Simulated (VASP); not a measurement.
# BH2F3 in VASP: notebook, part 2 of 2

VASP 6.6.1. Earlier steps stand in the parts before.

## (3) Single point, r2SCAN+D3(BJ)

POSCAR reads:

```
BH2F3
1.0
    7.3545300000      0.0000000000      0.0000000000
    0.0000000000      7.3545300000      0.0000000000
    0.0000000000      0.0000000000      7.3545300000
H B F
6 3 9
Direct
    0.8756643864      0.2950018560      0.4456029141
    0.9208746174      0.2174714088      0.4981147674
    0.5844561107      0.4642172919      0.8501427012
    0.5555487570      0.4211146056      0.7620609339
    0.5235140791      0.7058370827      0.3470650062
    0.4771345008      0.6813487742      0.4302518312
    0.0286218154      0.9272788336      0.0332856076
    0.1944651800      0.5091147905      0.8891798660
    0.5790444801     -0.0117886527      0.7716468625
    0.1819558830      0.9849439733     -0.0408183800
   -0.0497380526      0.7776839581     -0.0403424828
   -0.0376366675      0.9955224875      0.1836147245
    0.2638101959      0.5815327424      1.0318946282
    0.1108840402      0.3486966536      0.8876705921
    0.2101289953      0.6006910027      0.7349347953
    0.7079854185      0.0839618575      0.8561254084
    0.4813359929      0.0663128711      0.6397553617
    0.5499739616     -0.1829076773      0.8271636665
```

INCAR.step1 reads:

```
ALGO     = Normal         # electronic algorithm
EDIFF    = 1E-5           # SCF threshold, eV
ENCUT    = 580            # plane-wave cutoff, eV
GGA      = PE             # functional
GGA_COMPAT= F            
ISMEAR   = -1             # smearing method
LASPH    = T              # aspherical terms in the spheres
LCHARG   = F              # write CHGCAR
LREAL    = F              # projectors in reciprocal space
LWAVE    = T              # write WAVECAR
NBANDS   = 54             # bands
NELM     = 120            # most SCF steps
PREC     = Accurate       # precision mode
SIGMA    = 0.02           # smearing width, eV
```

INCAR.step2 reads:

```
ALGO     = Normal         # electronic algorithm
EDIFF    = 1E-6           # SCF threshold, eV
ENCUT    = 580            # plane-wave cutoff, eV
GGA_COMPAT= F            
ISIF     = 2              # what is computed and relaxed
ISMEAR   = -1             # smearing method
ISTART   = 1            
IVDW     = 12             # dispersion correction
LASPH    = T              # aspherical terms in the spheres
LCHARG   = T              # write CHGCAR
LELF     = T              # ELF
LMIXTAU  = T            
LREAL    = F              # projectors in reciprocal space
LVHAR    = T            
LWAVE    = F              # write WAVECAR
METAGGA  = R2SCAN         # meta-GGA
NBANDS   = 54             # bands
NELM     = 120            # most SCF steps
PREC     = Accurate       # precision mode
SIGMA    = 0.02           # smearing width, eV
VDW_A1   = 0.49484001   
VDW_A2   = 5.73083694   
VDW_S6   = 1.0          
VDW_S8   = 0.78981345
```

KPOINTS reads:

```
k-points
0
Gamma
  1 1 1
```

Potentials or basis: VASP PAW PBE potentials, release 64 (H, B, F).

Run with:

```
cat potpaw_PBE.64/H/POTCAR potpaw_PBE.64/B/POTCAR potpaw_PBE.64/F/POTCAR > POTCAR
cp INCAR.step1 INCAR
mpirun -np 1 vasp_gam > vasp.out
cp INCAR.step2 INCAR
mpirun -np 1 vasp_gam > vasp.out
```

OUTCAR:

```text
EDIFF = 1E-6
   ENCUT = 580
   ISIF = 2
   ISMEAR = -1
   ISTART = 1
   IVDW = 12
   LASPH = T
   LREAL = F
   METAGGA = R2SCAN
   NELM = 120
   PREC = Accurate
 IVDW          = 12

 ion  position               nearest neighbor table
   1  0.876  0.295  0.446-   2 0.76
   2  0.921  0.217  0.498-   1 0.76
   3  0.584  0.464  0.850-   4 0.75
   4  0.556  0.421  0.762-   3 0.75
   5  0.524  0.706  0.347-   6 0.72
   6  0.477  0.681  0.430-   5 0.72
   7  0.029  0.927  0.033-  12 1.31  10 1.32  11 1.35
   8  0.194  0.509  0.889-  13 1.28  15 1.32  14 1.33
   9  0.579  0.988  0.772-  16 1.33  17 1.34  18 1.34
  10  0.182  0.985  0.959-   7 1.32
  11  0.950  0.778  0.960-   7 1.35
  12  0.962  0.996  0.184-   7 1.31
  13  0.264  0.582  0.032-   8 1.28
  14  0.111  0.349  0.888-   8 1.33
  15  0.210  0.601  0.735-   8 1.32
  16  0.708  0.084  0.856-   9 1.33
  17  0.481  0.066  0.640-   9 1.34
  18  0.550  0.817  0.827-   9 1.34

  LATTYP: Found a simple cubic cell.
 ALAT       =     7.3545300000

  Lattice vectors:

 A1 = (   7.3545300000,   0.0000000000,   0.0000000000)
 A2 = (   0.0000000000,   7.3545300000,   0.0000000000)
 A3 = (   0.0000000000,   0.0000000000,   7.3545300000)

Analysis of symmetry for initial positions (statically):
=====================================================================
 Subroutine PRICEL returns:
 Original cell was already a primitive cell.

 Routine SETGRP: Setting up the symmetry group for a
 simple cubic supercell.

 Subroutine GETGRP returns: Found  1 space group operations
 (whereof  1 operations were pure point group operations)
 out of a pool of 48 trial point group operations.

The static configuration has the point symmetry C_1 .

Analysis of symmetry for dynamics (positions and initial velocities):
=====================================================================
 Subroutine PRICEL returns:
 Original cell was already a primitive cell.

 Routine SETGRP: Setting up the symmetry group for a
 simple cubic supercell.

 Subroutine GETGRP returns: Found  1 space group operations
 (whereof  1 operations were pure point group operations)
 out of a pool of 48 trial point group operations.

The dynamic configuration has the point symmetry C_1 .

 Subroutine INISYM returns: Found  1 space group operations
 (whereof  1 operations are pure point group operations),
 and found     1 'primitive' translations

----------------------------------------------------------------------------------------

                                     Primitive cell

  volume of cell :     397.8000

  direct lattice vectors                    reciprocal lattice vectors
     7.354530000  0.000000000  0.000000000     0.135970619  0.000000000  0.000000000
     0.000000000  7.354530000  0.000000000     0.000000000  0.135970619  0.000000000
     0.000000000  0.000000000  7.354530000     0.000000000  0.000000000  0.135970619

  length of vectors
     7.354530000  7.354530000  7.354530000     0.135970619  0.135970619  0.135970619

  position of ions in fractional coordinates (direct lattice)
     0.875664386  0.295001856  0.445602914
     0.920874617  0.217471409  0.498114767
     0.584456111  0.464217292  0.850142701
     0.555548757  0.421114606  0.762060934
     0.523514079  0.705837083  0.347065006
     0.477134501  0.681348774  0.430251831
[... 10 lines left out ...]
     0.481335993  0.066312871  0.639755362
     0.549973962  0.817092323  0.827163666

  ion indices of the primitive-cell ions
   primitive index   ion index
                 1           1
                 2           2
                 3           3
                 4           4
                 5           5
                 6           6
[... 10 lines left out ...]
                17          17
                18          18

----------------------------------------------------------------------------------------

 KPOINTS: k-points

Automatic generation of k-mesh.
 Grid dimensions read from file:
 generate k-points for:    1    1    1

 Generating k-lattice:

  Cartesian coordinates                     Fractional coordinates (reciprocal lattice)
     0.135970619  0.000000000  0.000000000     1.000000000  0.000000000  0.000000000
     0.000000000  0.135970619  0.000000000     0.000000000  1.000000000  0.000000000
     0.000000000  0.000000000  0.135970619     0.000000000  0.000000000  1.000000000

  Length of vectors
     0.135970619  0.135970619  0.135970619

  Shift w.r.t. Gamma in fractional coordinates (k-lattice)
     0.000000000  0.000000000  0.000000000

 Subroutine IBZKPT returns following result:
 ===========================================

 Found      1 irreducible k-points:

 Following reciprocal coordinates:
            Coordinates               Weight
  0.000000  0.000000  0.000000      1.000000
   k-points           NKPTS =      1   k-points in BZ     NKDIM =      1   number of bands    NBANDS=     54
   number of dos      NEDOS =    301   number of ions     NIONS =     18
   total plane-waves  NPLWV = 216000
   dimension x,y,z NGX =    60 NGY =   60 NGZ =   60
   dimension x,y,z NGXF=   120 NGYF=  120 NGZF=  120
   ions per type =               6   3   9
   NGX,Y,Z   is equivalent  to a cutoff of  13.56, 13.56, 13.56 a.u.
   NGXF,Y,Z  is equivalent  to a cutoff of  27.13, 27.13, 27.13 a.u.
 SYSTEM =  unknown system
   PREC   = accura    normal or accurate (medium, high low for compatibility)
   ISTART =      1    job   : 0-new  1-cont  2-samecut
   ICHARG =      0    charge: 1-file 2-atom 10-const
   ISPIN  =      1    spin polarized calculation?
   LNONCOLLINEAR =      F non collinear calculations
   LSORBIT =      F    spin-orbit coupling
   LASPH  =      T    aspherical Exc in radial PAW
   ENCUT  =  580.0 eV  42.63 Ry    6.53 a.u.  14.44 14.44 14.44*2*pi/ulx,y,z
   NELM   =    120;   NELMIN=  2; NELMDL=  0     # of ELM steps
   EDIFF  = 0.1E-05   stopping-criterion for ELM
   LREAL  =      F    real-space projection
[... 7 lines left out ...]
   TEBEG  =    0.0;   TEEND  =   0.0 temperature during run
   PSTRESS=    0.0 pullay stress
   NELECT =      78.0000    total number of electrons
   NUPDOWN=      -1.0000    fix difference up-down
   EMIN   =  10.00;   EMAX   =-10.00  energy-range for DOS
   EFERMI =   0.00;   METHOD = LEGACY
   ISMEAR =    -1;   SIGMA  =   0.02  broadening in eV -4-tet -1-fermi 0-gaus
   EFERMI_NEDOS =   21; number of points for ismear=-14 and -15
   IALGO  =     38    algorithm
   IMIX   =      4    mixing-type and parameters
     AMIX     =   0.40;   BMIX     =  1.00
     AMIX_MAG =   1.60;   BMIX_MAG =  1.00
  volume/ion in A,a.u.               =      22.10       149.14
  Fermi-wavevector in a.u.,A,eV,Ry     =   0.951082  1.797285 12.307253  0.904558
  Thomas-Fermi vector in A             =   2.079519
   LORBIT       =      0    0 simple, 1 ext, 2 COOP (PROOUT), +10 PAW based schemes
   METAGGA = R2SCAN    functional components
   LHFCALC =     F    Hartree Fock is set to
   AEXX    =    0.0000 exact exchange contribution
   IVDW    =    12    specifies the selected vdW correction
   LEPSILON=     F    determine dielectric tensor
   LRPA    =     F    only Hartree local field effects (RPA)
 non-spin polarized calculation
  energy-cutoff  :      580.00
  volume of cell :      397.80
 maximum number of plane-waves:      6279
 NGX is ok and might be reduce to    60
   NGX = 29   NGY = 29   NGZ = 29

 number of electron      77.9999969 magnetization

 Free energy of the ion-electron system (eV)
  ---------------------------------------------------
  ext. energy  EPLUGINS =         0.00000000
  ---------------------------------------------------
  free energy    TOTEN  =      -105.30960631 eV

  energy without entropy =     -105.30960631  energy(sigma->0) =     -105.30960631

 E-fermi :  -7.5367     XC(G=0):  -4.8678

 val. band max:       -8.0718242904   @ k =   0.0000   0.0000   0.0000
 cond. band min:       1.3304543449   @ k =   0.0000   0.0000   0.0000
 fundamental gap:      9.4022786353
 Fermi energy:        -7.5366526845

 k-point     1 :       0.0000    0.0000    0.0000
  band No.  band energies     occupation
      1     -31.5307      2.00000
      2     -31.4321      2.00000
      3     -31.3622      2.00000
      4     -30.6280      2.00000
      5     -30.4909      2.00000
      6     -30.4455      2.00000
[... 43 lines left out ...]
     50       4.9684      0.00000
     51       5.1908      0.00000
 [bands above 51 left out]

------------------------ aborting loop because EDIFF is reached ----------------------------------------

 Edisp (eV)   -0.19027

 E8    (eV) :    -0.0325

  FORCE on cell =-STRESS in cart. coord.  units (eV):
  Direction    XX          YY          ZZ          XY          YZ          ZX
  --------------------------------------------------------------------------------------
  -------------------------------------------------------------------------------------
  Total      -2.18712    -3.81605    -0.20260    -0.59085     1.17188    -0.42171
  in kB      -8.80884   -15.36951    -0.81601    -2.37970     4.71984    -1.69846
  external pressure =       -8.33 kB  Pullay stress =        0.00 kB

 VOLUME and BASIS-vectors are now :
 -----------------------------------------------------------------------------
  energy-cutoff  :      580.00
  volume of cell :      397.80
      direct lattice vectors                 reciprocal lattice vectors
     7.354530000  0.000000000  0.000000000     0.135970619  0.000000000  0.000000000
     0.000000000  7.354530000  0.000000000     0.000000000  0.135970619  0.000000000
     0.000000000  0.000000000  7.354530000     0.000000000  0.000000000  0.135970619

 POSITION                                       TOTAL-FORCE (eV/Angst)
 -----------------------------------------------------------------------------------
      6.44010      2.16960      3.27720         0.323136     -0.577611      0.409384
      6.77260      1.59940      3.66340        -0.324872      0.598438     -0.377841
      4.29840      3.41410      6.25240        -0.098602     -0.140943     -0.274573
      4.08580      3.09710      5.60460         0.090981      0.114609      0.272596
      3.85020      5.19110      2.55250         0.351699      0.186887     -0.623231
      3.50910      5.01100      3.16430        -0.353651     -0.178887      0.631204
[... 10 lines left out ...]
      3.54000      0.48770      4.70510         0.570329     -0.602879      0.769011
      4.04480      6.00933      6.08340         0.063612      1.049400     -0.563206
 -----------------------------------------------------------------------------------
    total drift:                               -0.000820      0.000757      0.000311

  FREE ENERGIE OF THE ION-ELECTRON SYSTEM (eV)
  ---------------------------------------------------
  free  energy   TOTEN  =      -105.4998727198 eV

  energy  without entropy=     -105.4998727198  energy(sigma->0) =     -105.49987272
```

It took 3.6 min on 1 thread of Intel Xeon 8481C, shared host; peak memory 0.54 GiB.

Results:

* Free energy: -105.4999 eV
* Pressure: -0.8 GPa
* Largest force: 2.021 eV/Å
* Dispersion energy per atom: -0.011 eV

Forces in eV/Å, atoms in the order of the input:
```
H    0.323 -0.578  0.409
H   -0.325  0.598 -0.378
H   -0.099 -0.141 -0.275
H    0.091  0.115  0.273
H    0.352  0.187 -0.623
H   -0.354 -0.179  0.631
B    0.144 -1.277 -0.444
B   -0.645 -0.442 -1.863
B   -0.322 -0.213  0.164
F   -0.342  0.120  0.166
F    0.190  0.924  0.371
F   -0.026  0.192 -0.104
F    0.551  0.261  1.749
F    0.233  0.458  0.259
F   -0.122 -0.216 -0.208
F   -0.284 -0.255 -0.333
F    0.570 -0.603  0.769
F    0.064  1.049 -0.563
```

Caveat: the k points lie up to 0.85 Å⁻¹ apart, too coarse for converged energies, forces and pressures; the PAW data sets were made with another functional, which shifts forces and pressure a little.
